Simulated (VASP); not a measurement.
# ScHg (Pm-3m) in VASP: single point with LDA

Aim: the single point of ScHg with LDA.

Program: VASP 6.6.1. These are calculated values, not measurements. Logs are shortened: lines on timing, memory, paths and dates and some standing lists are left out, and cuts for length are marked.

## 1. The cell of the first run

Symmetry: Pm-3m, No. 221, cubic system. Conventional cell: a = 3.414 Å, b = 3.414 Å, c = 3.414 Å, α = 90.00°, β = 90.00°, γ = 90.00°. Within 3.9 Å of Sc (site symmetry m-3m) lie 8 Hg at 2.96 Å and 6 Sc at 3.41 Å. Within 3.9 Å of Hg (site symmetry m-3m) lie 8 Sc at 2.96 Å and 6 Hg at 3.41 Å.

## 2. Single point, LDA

INCAR reads:

```
SYSTEM = ScHg
ALGO = Normal
EDIFF = 1E-6
ENCUT = 500
GGA_COMPAT = .FALSE.
ISIF = 2
ISMEAR = 0
LASPH = .TRUE.
LCHARG = .FALSE.
LREAL = .FALSE.
LWAVE = .FALSE.
NBANDS = 18
NELM = 120
PREC = Accurate
SIGMA = 0.1
```

KPOINTS reads:

```
k-points
0
G
  7 7 7
  0 0 0
```

POSCAR reads:

```
ScHg
1.0
    3.4135238290      0.0000000000      0.0000000000
    0.0000000000      3.4135238290      0.0000000000
    0.0000000000      0.0000000000      3.4135238290
Sc Hg
1 1
Direct
    0.0000000000      0.0000000000      0.0000000000
    0.5000000000      0.5000000000      0.5000000000
```

Potentials or basis: VASP PAW LDA potentials, release 64 (Sc_sv, Hg).

The run is started by

```
cat potpaw_LDA.64/Sc_sv/POTCAR potpaw_LDA.64/Hg/POTCAR > POTCAR
mpirun -np 1 vasp_std > vasp.out
```

OUTCAR:

```text
SYSTEM = ScHg
   EDIFF = 1E-6
   ENCUT = 500
   ISIF = 2
   ISMEAR = 0
   LASPH = .TRUE.
   LREAL = .FALSE.
   NELM = 120
   PREC = Accurate

 ion  position               nearest neighbor table
   1  0.000  0.000  0.000-   2 2.96   2 2.96   2 2.96   2 2.96   2 2.96   2 2.96   2 2.96   2 2.96

   2  0.500  0.500  0.500-   1 2.96   1 2.96   1 2.96   1 2.96   1 2.96   1 2.96   1 2.96   1 2.96

  LATTYP: Found a simple cubic cell.
 ALAT       =     3.4135238290

  Lattice vectors:

 A1 = (   3.4135238290,   0.0000000000,   0.0000000000)
 A2 = (   0.0000000000,   3.4135238290,   0.0000000000)
 A3 = (   0.0000000000,   0.0000000000,   3.4135238290)

Analysis of symmetry for initial positions (statically):
=====================================================================
 Subroutine PRICEL returns:
 Original cell was already a primitive cell.

 Routine SETGRP: Setting up the symmetry group for a
 simple cubic supercell.

 Subroutine GETGRP returns: Found 48 space group operations
 (whereof 48 operations were pure point group operations)
 out of a pool of 48 trial point group operations.

The static configuration has the point symmetry O_h .

Analysis of symmetry for dynamics (positions and initial velocities):
=====================================================================
 Subroutine PRICEL returns:
 Original cell was already a primitive cell.

 Routine SETGRP: Setting up the symmetry group for a
 simple cubic supercell.

 Subroutine GETGRP returns: Found 48 space group operations
 (whereof 48 operations were pure point group operations)
 out of a pool of 48 trial point group operations.

The dynamic configuration has the point symmetry O_h .

 Subroutine INISYM returns: Found 48 space group operations
 (whereof 48 operations are pure point group operations),
 and found     1 'primitive' translations

----------------------------------------------------------------------------------------

                                     Primitive cell

  volume of cell :      39.7749

  direct lattice vectors                    reciprocal lattice vectors
     3.413523829  0.000000000  0.000000000     0.292952401  0.000000000  0.000000000
     0.000000000  3.413523829  0.000000000     0.000000000  0.292952401  0.000000000
     0.000000000  0.000000000  3.413523829     0.000000000  0.000000000  0.292952401

  length of vectors
     3.413523829  3.413523829  3.413523829     0.292952401  0.292952401  0.292952401

  position of ions in fractional coordinates (direct lattice)
     0.000000000  0.000000000  0.000000000
     0.500000000  0.500000000  0.500000000

  ion indices of the primitive-cell ions
   primitive index   ion index
                 1           1
                 2           2

----------------------------------------------------------------------------------------

 KPOINTS: k-points

Automatic generation of k-mesh.
 Grid dimensions read from file:
 generate k-points for:    7    7    7

 Generating k-lattice:

  Cartesian coordinates                     Fractional coordinates (reciprocal lattice)
     0.041850343  0.000000000  0.000000000     0.142857143  0.000000000  0.000000000
     0.000000000  0.041850343  0.000000000     0.000000000  0.142857143  0.000000000
     0.000000000  0.000000000  0.041850343     0.000000000  0.000000000  0.142857143

  Length of vectors
     0.041850343  0.041850343  0.041850343

  Shift w.r.t. Gamma in fractional coordinates (k-lattice)
     0.000000000  0.000000000  0.000000000

 Subroutine IBZKPT returns following result:
 ===========================================

 Found     20 irreducible k-points:

 Following reciprocal coordinates:
            Coordinates               Weight
  0.000000  0.000000  0.000000      1.000000
  0.142857  0.000000  0.000000      6.000000
  0.285714  0.000000  0.000000      6.000000
  0.428571  0.000000  0.000000      6.000000
  0.142857  0.142857  0.000000     12.000000
  0.285714  0.142857  0.000000     24.000000
[... 12 lines left out ...]
  0.428571  0.428571  0.285714     24.000000
  0.428571  0.428571  0.428571      8.000000
   k-points           NKPTS =     20   k-points in BZ     NKDIM =     20   number of bands    NBANDS=     18
   number of dos      NEDOS =    301   number of ions     NIONS =      2
   total plane-waves  NPLWV =  21952
   dimension x,y,z NGX =    28 NGY =   28 NGZ =   28
   dimension x,y,z NGXF=    56 NGYF=   56 NGZF=   56
   ions per type =               1   1
   NGX,Y,Z   is equivalent  to a cutoff of  13.64, 13.64, 13.64 a.u.
   NGXF,Y,Z  is equivalent  to a cutoff of  27.27, 27.27, 27.27 a.u.
 SYSTEM =  ScHg
   PREC   = accura    normal or accurate (medium, high low for compatibility)
   ISTART =      0    job   : 0-new  1-cont  2-samecut
   ICHARG =      2    charge: 1-file 2-atom 10-const
   ISPIN  =      1    spin polarized calculation?
   LNONCOLLINEAR =      F non collinear calculations
   LSORBIT =      F    spin-orbit coupling
   LASPH  =      T    aspherical Exc in radial PAW
   ENCUT  =  500.0 eV  36.75 Ry    6.06 a.u.   6.22  6.22  6.22*2*pi/ulx,y,z
   NELM   =    120;   NELMIN=  2; NELMDL= -5     # of ELM steps
   EDIFF  = 0.1E-05   stopping-criterion for ELM
   LREAL  =      F    real-space projection
   EDIFFG = 0.1E-04   stopping-criterion for IOM
   NSW    =      0    number of steps for IOM
   IBRION =     -1    ionic relax: 0-MD 1-quasi-New 2-CG
   NFREE  =      0    steps in history (QN), initial steepest desc. (CG)
   ISIF   =      2    stress and relaxation
   ISYM   =      2    0-nonsym 1-usesym 2-fastsym
   POTIM  = 0.5000    time-step for ionic-motion
   TEBEG  =    0.0;   TEEND  =   0.0 temperature during run
   PSTRESS=    0.0 pullay stress
   NELECT =      23.0000    total number of electrons
   NUPDOWN=      -1.0000    fix difference up-down
   EMIN   =  10.00;   EMAX   =-10.00  energy-range for DOS
   EFERMI =   0.00;   METHOD = LEGACY
   ISMEAR =     0;   SIGMA  =   0.10  broadening in eV -4-tet -1-fermi 0-gaus
   EFERMI_NEDOS =   21; number of points for ismear=-14 and -15
   IALGO  =     38    algorithm
   IMIX   =      4    mixing-type and parameters
     AMIX     =   0.40;   BMIX     =  1.00
     AMIX_MAG =   1.60;   BMIX_MAG =  1.00
  volume/ion in A,a.u.               =      19.89       134.21
  Fermi-wavevector in a.u.,A,eV,Ry     =   1.363896  2.577389 25.309715  1.860212
  Thomas-Fermi vector in A             =   2.490259
   LORBIT       =      0    0 simple, 1 ext, 2 COOP (PROOUT), +10 PAW based schemes
   GGA     = CA    functional components
   LHFCALC =     F    Hartree Fock is set to
   AEXX    =    0.0000 exact exchange contribution
   IVDW    =     0    specifies the selected vdW correction
   LEPSILON=     F    determine dielectric tensor
   LRPA    =     F    only Hartree local field effects (RPA)
 non-spin polarized calculation
 Gauss-broadening in eV      SIGMA  =   0.10
  energy-cutoff  :      500.00
  volume of cell :       39.77
 maximum number of plane-waves:      1021
 NGX is ok and might be reduce to    28

 number of electron      22.9999998 magnetization

 Free energy of the ion-electron system (eV)
  ---------------------------------------------------
  ext. energy  EPLUGINS =         0.00000000
  ---------------------------------------------------
  free energy    TOTEN  =        -8.86099113 eV

  energy without entropy =       -8.85409291  energy(sigma->0) =       -8.85754202

 E-fermi :   4.8150     XC(G=0): -11.6040

 val. band max:        4.7427247266   @ k =   0.4286   0.0000   0.0000
 cond. band min:       4.8479723323   @ k =   0.4286   0.2857   0.0000
 fundamental gap:      0.1052476057
 Fermi energy:         4.8149631125

 k-point     1 :       0.0000    0.0000    0.0000
  band No.  band energies     occupation
      1     -44.5142      2.00000
      2     -23.4284      2.00000
      3     -23.4284      2.00000
      4     -23.4284      2.00000
      5      -4.0960      2.00000
      6      -3.4402      2.00000
[... 10 lines left out ...]
     17      10.0298      0.00000
     18      10.0298      0.00000

 k-point     2 :       0.1429    0.0000    0.0000
  band No.  band energies     occupation
      1     -44.5117      2.00000
      2     -23.4595      2.00000
      3     -23.4265      2.00000
      4     -23.4265      2.00000
      5      -3.8023      2.00000
      6      -3.3991      2.00000
[... 10 lines left out ...]
     17      10.9678      0.00000
     18      10.9678      0.00000

 k-point     3 :       0.2857    0.0000    0.0000
  band No.  band energies     occupation
      1     -44.5060      2.00000
      2     -23.5289      2.00000
      3     -23.4222      2.00000
      4     -23.4222      2.00000
      5      -3.3483      2.00000
      6      -3.3040      2.00000
[... 10 lines left out ...]
     17      12.8605      0.00000
     18      12.8605      0.00000

 k-point     4 :       0.4286    0.0000    0.0000
  band No.  band energies     occupation
      1     -44.5014      2.00000
      2     -23.5838      2.00000
      3     -23.4189      2.00000
      4     -23.4189      2.00000
      5      -3.2248      2.00000
      6      -3.1389      2.00000
[... 291 lines left out ...]
      4     -23.4987      2.00000
      5      -3.1782      2.00000
      6      -2.9976      2.00000
[... 10 lines left out ...]
     17       9.1348      0.00000
     18      11.8880      0.00000

 k-point    19 :       0.4286    0.4286    0.2857
  band No.  band energies     occupation
      1     -44.4824      2.00000
      2     -23.5493      2.00000
      3     -23.5489      2.00000
      4     -23.4947      2.00000
      5      -3.2469      2.00000
      6      -3.0279      2.00000
[... 10 lines left out ...]
     17       9.1384      0.00000
     18      11.3270      0.00000

 k-point    20 :       0.4286    0.4286    0.4286
  band No.  band energies     occupation
      1     -44.4781      2.00000
      2     -23.5451      2.00000
      3     -23.5451      2.00000
      4     -23.5447      2.00000
      5      -3.1685      2.00000
      6      -3.1200      2.00000
[... 10 lines left out ...]
     17      10.5849      0.00000
     18      10.5849      0.00000

------------------------ aborting loop because EDIFF is reached ----------------------------------------

  FORCE on cell =-STRESS in cart. coord.  units (eV):
  Direction    XX          YY          ZZ          XY          YZ          ZX
  --------------------------------------------------------------------------------------
  -------------------------------------------------------------------------------------
  Total        0.3881087      0.3881087      0.3881087      0.0000000      0.0000000     -0.0000000
  in kB       15.6334620     15.6334620     15.6334620      0.0000000      0.0000000     -0.0000000
  external PRESSURE =      15.6334620 kB  Pullay stress =       0.0000000 kB

 VOLUME and BASIS-vectors are now :
 -----------------------------------------------------------------------------
  energy-cutoff  :      500.00
  volume of cell :       39.77
      direct lattice vectors                 reciprocal lattice vectors
     3.413523829  0.000000000  0.000000000     0.292952401  0.000000000  0.000000000
     0.000000000  3.413523829  0.000000000     0.000000000  0.292952401  0.000000000
     0.000000000  0.000000000  3.413523829     0.000000000  0.000000000  0.292952401

 POSITION                                       TOTAL-FORCE (eV/Angst)
 -----------------------------------------------------------------------------------
      0.00000      0.00000      0.00000         0.000000      0.000000      0.000000
      1.70676      1.70676      1.70676         0.000000      0.000000      0.000000
 -----------------------------------------------------------------------------------
    total drift:                                0.000000      0.000000      0.000000

  FREE ENERGIE OF THE ION-ELECTRON SYSTEM (eV)
  ---------------------------------------------------
  free  energy   TOTEN  =        -8.8609911270 eV

  energy  without entropy=       -8.8540929102  energy(sigma->0) =       -8.85754202
```

Wall time 20 s (1 thread of Intel Xeon 8481C, shared host); peak memory 0.15 GiB.

Results:

| Property | Result |
| --- | --- |
| Free energy | -8.8610 eV |
| Pressure | 1.6 GPa |
| Band gap on the k mesh | zero (an odd number of electrons rules out a gap without spin polarisation) |

Levels at points of the mesh, in eV from the Fermi level:
| k point | band 8 | band 9 | band 10 | band 11 | band 12 | band 13 | band 14 | band 15 |
| --- | --- | --- | --- | --- | --- | --- | --- | --- |
| (0.00, 0.00, 0.00) | -7.29 | -7.29 | -7.29 | 0.33 | 0.33 | 2.63 | 2.63 | 2.63 |

Caveat: spin-orbit coupling is left out, which moves the levels of the heavy elements.

The gap in the log of VASP goes by the Fermi energy; the results here count the filled bands.